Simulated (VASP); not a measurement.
# InSe (v_ha.a) in VASP: single point with PBEsol+D3(BJ)

Aim: the single point of InSe (v_ha.a) with PBEsol+D3(BJ).

Program: VASP 6.6.1. These are calculated values, not measurements. Logs are shortened: lines on timing, memory, paths and dates and some standing lists are left out, and cuts for length are marked.

### Step 1. The cell of the first run

The cell holds a slab with vacuum, 4 atoms: a = 3.950 Å, b = 3.950 Å, c = 30.310 Å, α = 90.00°, β = 90.00°, γ = 120.00°.

### Step 2. Single point, PBEsol+D3(BJ)

Input file INCAR:

```
PREC     = Accurate       # precision mode
ENCUT    = 400            # plane-wave cutoff, eV
EDIFF    = 1E-6           # SCF threshold, eV
ISMEAR   = 0              # smearing method
SIGMA    = 0.04           # smearing width, eV
LREAL    = False          # projectors in reciprocal space
LASPH    = True           # aspherical terms in the spheres
NELM     = 120            # most SCF steps
ALGO     = Normal         # electronic algorithm
ISIF     = 2              # what is computed and relaxed
LWAVE    = False          # write WAVECAR
LCHARG   = False          # write CHGCAR
LDIPOL   = True         
IDIPOL   = 3            
DIPOL    = 0.5 0.5 0.344
GGA      = PS             # functional
IVDW     = 12             # dispersion correction
NBANDS   = 27             # bands
GGA_COMPAT= False        
NELMDL   = -8
```

Input file KPOINTS:

```
regular mesh
0
Gamma
  12 12 1
```

Input file POSCAR:

```
InSe
1.0
    3.9499756407      0.0000000000      0.0000000000
   -1.9749878203      3.4207792491      0.0000000000
    0.0000000000      0.0000000000     30.3100000000
Se In
2 2
Direct
    0.6666666667      0.3333333333      0.2556195829
    0.6666666667      0.3333333333      0.4320224860
    0.3333333333      0.6666666667      0.2985105583
    0.3333333333      0.6666666667      0.3892731579
```

Potentials or basis: VASP PAW PBE potentials, release 64 (Se, In_d).

Launch:

```
> cat potpaw_PBE.64/Se/POTCAR potpaw_PBE.64/In_d/POTCAR > POTCAR
> mpirun -np 1 vasp_std > vasp.out
```

OUTCAR:

```text
PREC = Accurate
   ENCUT = 400
   EDIFF = 1E-6
   ISMEAR = 0
   LREAL = False
   LASPH = True
   NELM = 120
   ISIF = 2
   GGA = PS
   IVDW = 12
   NELMDL = -8
 IVDW          = 12

 ion  position               nearest neighbor table
   1  0.667  0.333  0.256-   3 2.63   3 2.63   3 2.63
   2  0.667  0.333  0.432-   4 2.62   4 2.62   4 2.62
   3  0.333  0.667  0.299-   1 2.63   1 2.63   1 2.63   4 2.75
   4  0.333  0.667  0.389-   2 2.62   2 2.62   2 2.62   3 2.75

  LATTYP: Found a hexagonal cell.
 ALAT       =     3.9499756407
 C/A-ratio  =     7.6734650431

  Lattice vectors:

 A1 = (   3.9499756407,   0.0000000000,   0.0000000000)
 A2 = (  -1.9749878203,   3.4207792491,   0.0000000000)
 A3 = (   0.0000000000,   0.0000000000,  30.3100000000)

Analysis of symmetry for initial positions (statically):
=====================================================================
 Subroutine PRICEL returns:
 Original cell was already a primitive cell.

 Routine SETGRP: Setting up the symmetry group for a
 hexagonal supercell.

 Subroutine GETGRP returns: Found  6 space group operations
 (whereof  6 operations were pure point group operations)
 out of a pool of 24 trial point group operations.

The static configuration has the point symmetry C_3v.

Analysis of symmetry for dynamics (positions and initial velocities):
=====================================================================
 Subroutine PRICEL returns:
 Original cell was already a primitive cell.

 Routine SETGRP: Setting up the symmetry group for a
 hexagonal supercell.

 Subroutine GETGRP returns: Found  6 space group operations
 (whereof  6 operations were pure point group operations)
 out of a pool of 24 trial point group operations.

The dynamic configuration has the point symmetry C_3v.

 Subroutine INISYM returns: Found  6 space group operations
 (whereof  6 operations are pure point group operations),
 and found     1 'primitive' translations

----------------------------------------------------------------------------------------

                                     Primitive cell

  volume of cell :     409.5486

  direct lattice vectors                    reciprocal lattice vectors
     3.949975641  0.000000000  0.000000000     0.253166118  0.146165527  0.000000000
    -1.974987820  3.420779249  0.000000000     0.000000000  0.292331053  0.000000000
     0.000000000  0.000000000 30.310000000     0.000000000  0.000000000  0.032992412

  length of vectors
     3.949975641  3.949975641 30.310000000     0.292331053  0.292331053  0.032992412

  position of ions in fractional coordinates (direct lattice)
     0.666666667  0.333333333  0.255619583
     0.666666667  0.333333333  0.432022486
     0.333333333  0.666666667  0.298510558
     0.333333333  0.666666667  0.389273158

  ion indices of the primitive-cell ions
   primitive index   ion index
                 1           1
                 2           2
                 3           3
                 4           4

----------------------------------------------------------------------------------------

 KPOINTS: regular mesh

Automatic generation of k-mesh.
 Grid dimensions read from file:
 generate k-points for:   12   12    1

 Generating k-lattice:

  Cartesian coordinates                     Fractional coordinates (reciprocal lattice)
     0.021097177  0.012180461  0.000000000     0.083333333  0.000000000  0.000000000
     0.000000000  0.024360921  0.000000000     0.000000000  0.083333333  0.000000000
     0.000000000  0.000000000  0.032992412     0.000000000  0.000000000  1.000000000

  Length of vectors
     0.024360921  0.024360921  0.032992412

  Shift w.r.t. Gamma in fractional coordinates (k-lattice)
     0.000000000  0.000000000  0.000000000

 Subroutine IBZKPT returns following result:
 ===========================================

 Found     19 irreducible k-points:

 Following reciprocal coordinates:
            Coordinates               Weight
  0.000000  0.000000  0.000000      1.000000
  0.083333 -0.000000  0.000000      6.000000
  0.166667 -0.000000  0.000000      6.000000
  0.250000 -0.000000  0.000000      6.000000
  0.333333  0.000000  0.000000      6.000000
  0.416667 -0.000000  0.000000      6.000000
[... 11 lines left out ...]
  0.333333  0.250000  0.000000     12.000000
  0.333333  0.333333  0.000000      2.000000
   k-points           NKPTS =     19   k-points in BZ     NKDIM =     19   number of bands    NBANDS=     27
   number of dos      NEDOS =    301   number of ions     NIONS =      4
   total plane-waves  NPLWV = 156800
   dimension x,y,z NGX =    28 NGY =   28 NGZ =  200
   dimension x,y,z NGXF=    56 NGYF=   56 NGZF=  400
   ions per type =               2   2
   NGX,Y,Z   is equivalent  to a cutoff of  11.78, 11.78, 10.97 a.u.
   NGXF,Y,Z  is equivalent  to a cutoff of  23.57, 23.57, 21.94 a.u.
 SYSTEM =  unknown system
   PREC   = accura    normal or accurate (medium, high low for compatibility)
   ISTART =      0    job   : 0-new  1-cont  2-samecut
   ICHARG =      2    charge: 1-file 2-atom 10-const
   ISPIN  =      1    spin polarized calculation?
   LNONCOLLINEAR =      F non collinear calculations
   LSORBIT =      F    spin-orbit coupling
   LASPH  =      T    aspherical Exc in radial PAW
   ENCUT  =  400.0 eV  29.40 Ry    5.42 a.u.   6.44  6.44 49.43*2*pi/ulx,y,z
   NELM   =    120;   NELMIN=  2; NELMDL= -8     # of ELM steps
   EDIFF  = 0.1E-05   stopping-criterion for ELM
   LREAL  =      F    real-space projection
   EDIFFG = 0.1E-04   stopping-criterion for IOM
   NSW    =      0    number of steps for IOM
   IBRION =     -1    ionic relax: 0-MD 1-quasi-New 2-CG
   NFREE  =      0    steps in history (QN), initial steepest desc. (CG)
   ISIF   =      2    stress and relaxation
   ISYM   =      2    0-nonsym 1-usesym 2-fastsym
   POTIM  = 0.5000    time-step for ionic-motion
   TEBEG  =    0.0;   TEEND  =   0.0 temperature during run
   PSTRESS=    0.0 pullay stress
   NELECT =      38.0000    total number of electrons
   NUPDOWN=      -1.0000    fix difference up-down
   EMIN   =  10.00;   EMAX   =-10.00  energy-range for DOS
   EFERMI =   0.00;   METHOD = LEGACY
   ISMEAR =     0;   SIGMA  =   0.04  broadening in eV -4-tet -1-fermi 0-gaus
   EFERMI_NEDOS =   21; number of points for ismear=-14 and -15
   IALGO  =     38    algorithm
   IMIX   =      4    mixing-type and parameters
     AMIX     =   0.40;   BMIX     =  1.00
     AMIX_MAG =   1.60;   BMIX_MAG =  1.00
  volume/ion in A,a.u.               =     102.39       690.94
  Fermi-wavevector in a.u.,A,eV,Ry     =   0.741141  1.400554  7.473546  0.549290
  Thomas-Fermi vector in A             =   1.835711
   LORBIT       =      0    0 simple, 1 ext, 2 COOP (PROOUT), +10 PAW based schemes
   GGA     = PS    functional components
   LHFCALC =     F    Hartree Fock is set to
   AEXX    =    0.0000 exact exchange contribution
   IVDW    =    12    specifies the selected vdW correction
   LEPSILON=     F    determine dielectric tensor
   LRPA    =     F    only Hartree local field effects (RPA)
 non-spin polarized calculation
 Gauss-broadening in eV      SIGMA  =   0.04
  energy-cutoff  :      400.00
  volume of cell :      409.55
 maximum number of plane-waves:      7491
 NGX is ok and might be reduce to    28
   NGX = 13   NGY = 13   NGZ = 99

 number of electron      37.9999994 magnetization

 dipolmoment           0.000000      0.000000     -0.000715 electrons x Angstroem

 Free energy of the ion-electron system (eV)
  ---------------------------------------------------
  ext. energy  EPLUGINS =         0.00000000
  ---------------------------------------------------
  free energy    TOTEN  =       -15.54662682 eV

  energy without entropy =      -15.54662682  energy(sigma->0) =      -15.54662682

 E-fermi :  -3.2242     XC(G=0):  -2.8735

 val. band max:       -3.4336368948   @ k =   0.1667  -0.0000   0.0000
 cond. band min:      -1.6040944424   @ k =   0.0000   0.0000   0.0000
 fundamental gap:      1.8295424523
 Fermi energy:        -3.2241996213

 k-point     1 :       0.0000    0.0000    0.0000
  band No.  band energies     occupation
      1     -17.3738      2.00000
      2     -17.1638      2.00000
      3     -17.1638      2.00000
      4     -17.0684      2.00000
      5     -17.0684      2.00000
      6     -17.0579      2.00000
[... 19 lines left out ...]
     26       2.7428      0.00000
     27       2.9179      0.00000

 k-point     2 :       0.0833   -0.0000    0.0000
  band No.  band energies     occupation
      1     -17.3736      2.00000
      2     -17.1967      2.00000
      3     -17.1626      2.00000
      4     -17.1073      2.00000
      5     -17.0629      2.00000
      6     -17.0610      2.00000
[... 19 lines left out ...]
     26       2.7874      0.00000
     27       2.8320      0.00000

 k-point     3 :       0.1667   -0.0000    0.0000
  band No.  band energies     occupation
      1     -17.3794      2.00000
      2     -17.2638      2.00000
      3     -17.1928      2.00000
      4     -17.1604      2.00000
      5     -17.0676      2.00000
      6     -17.0479      2.00000
[... 19 lines left out ...]
     26       2.7000      0.00000
     27       3.0808      0.00000

 k-point     4 :       0.2500   -0.0000    0.0000
  band No.  band energies     occupation
      1     -17.4147      2.00000
      2     -17.3053      2.00000
      3     -17.2807      2.00000
      4     -17.1597      2.00000
      5     -17.0762      2.00000
      6     -17.0270      2.00000
[... 19 lines left out ...]
     26       2.9655      0.00000
     27       3.4991      0.00000

 k-point     5 :       0.3333    0.0000    0.0000
  band No.  band energies     occupation
      1     -17.4703      2.00000
      2     -17.3512      2.00000
      3     -17.3110      2.00000
      4     -17.1607      2.00000
      5     -17.0848      2.00000
      6     -17.0057      2.00000
[... 19 lines left out ...]
     26       3.3990      0.00000
     27       4.0879      0.00000

 k-point     6 :       0.4167   -0.0000    0.0000
  band No.  band energies     occupation
      1     -17.5114      2.00000
      2     -17.3955      2.00000
      3     -17.3088      2.00000
      4     -17.1621      2.00000
      5     -17.0909      2.00000
      6     -16.9900      2.00000
[... 294 lines left out ...]
      1     -17.5234      2.00000
      2     -17.4136      2.00000
      3     -17.3065      2.00000
      4     -17.1780      2.00000
      5     -17.0776      2.00000
      6     -16.9970      2.00000
[... 19 lines left out ...]
     26       4.2413      0.00000
     27       4.8278      0.00000

 k-point    17 :       0.2500    0.2500    0.0000
  band No.  band energies     occupation
      1     -17.5074      2.00000
      2     -17.3986      2.00000
      3     -17.3082      2.00000
      4     -17.1806      2.00000
      5     -17.0699      2.00000
      6     -17.0078      2.00000
[... 19 lines left out ...]
     26       4.2099      0.00000
     27       4.3384      0.00000

 k-point    18 :       0.3333    0.2500    0.0000
  band No.  band energies     occupation
      1     -17.5217      2.00000
      2     -17.4152      2.00000
      3     -17.3059      2.00000
      4     -17.1865      2.00000
      5     -17.0654      2.00000
      6     -17.0081      2.00000
[... 19 lines left out ...]
     26       4.5297      0.00000
     27       4.5385      0.00000

 k-point    19 :       0.3333    0.3333    0.0000
  band No.  band energies     occupation
      1     -17.5244      2.00000
      2     -17.4197      2.00000
      3     -17.3051      2.00000
      4     -17.1907      2.00000
      5     -17.0584      2.00000
      6     -17.0141      2.00000
[... 19 lines left out ...]
     26       4.4490      0.00000
     27       4.7456      0.00000

------------------------ aborting loop because EDIFF is reached ----------------------------------------

 vacuum level on the upper side and lower side of the slab       (xc-potential included)        -0.011        -0.001

 Edisp (eV)   -0.83484

 E8    (eV) :    -0.5871

  FORCE on cell =-STRESS in cart. coord.  units (eV):
  Direction    XX          YY          ZZ          XY          YZ          ZX
  --------------------------------------------------------------------------------------
  -------------------------------------------------------------------------------------
  Total       0.06739     0.06739     0.10056     0.00000     0.00000     0.00000
  in kB       0.26363     0.26363     0.39339     0.00000     0.00000     0.00000
  external pressure =        0.31 kB  Pullay stress =        0.00 kB

 VOLUME and BASIS-vectors are now :
 -----------------------------------------------------------------------------
  energy-cutoff  :      400.00
  volume of cell :      409.55
      direct lattice vectors                 reciprocal lattice vectors
     3.949975641  0.000000000  0.000000000     0.253166118  0.146165527  0.000000000
    -1.974987820  3.420779249  0.000000000     0.000000000  0.292331053  0.000000000
     0.000000000  0.000000000 30.310000000     0.000000000  0.000000000  0.032992412

 POSITION                                       TOTAL-FORCE (eV/Angst)
 -----------------------------------------------------------------------------------
      1.97499      1.14026      7.74783         0.000000     -0.000000     -0.025857
      1.97499      1.14026     13.09460        -0.000000      0.000000      0.056546
     -0.00000      2.28052      9.04786         0.000000     -0.000000      0.009744
     -0.00000      2.28052     11.79887        -0.000000      0.000000     -0.040433
 -----------------------------------------------------------------------------------
    total drift:                                0.000000     -0.000000      0.000855

  FREE ENERGIE OF THE ION-ELECTRON SYSTEM (eV)
  ---------------------------------------------------
  free  energy   TOTEN  =       -16.3814621807 eV

  energy  without entropy=      -16.3814621807  energy(sigma->0) =      -16.38146218

 vacuum level on the upper side and lower side of the slab         2.606         2.616
```

It took 3.6 min on 1 thread of AMD EPYC 9R14, shared host; peak memory 0.44 GiB.

What came out:

| Item | Value |
| --- | --- |
| Free energy | -16.3815 eV |
| Largest force | 0.057 eV/Å |
| Band gap on the k mesh | 1.83 eV, indirect (least direct gap 1.91 eV) |
| Dispersion energy per atom | -0.209 eV |

Forces in eV/Å, atoms in the order of the input:
```
Se   0.000  0.000 -0.026
Se   0.000  0.000  0.057
In   0.000  0.000  0.010
In   0.000  0.000 -0.040
```

Caveat: the PAW data sets were made with another functional, which shifts forces and pressure a little; spin-orbit coupling is left out, which moves the levels of the heavy elements.
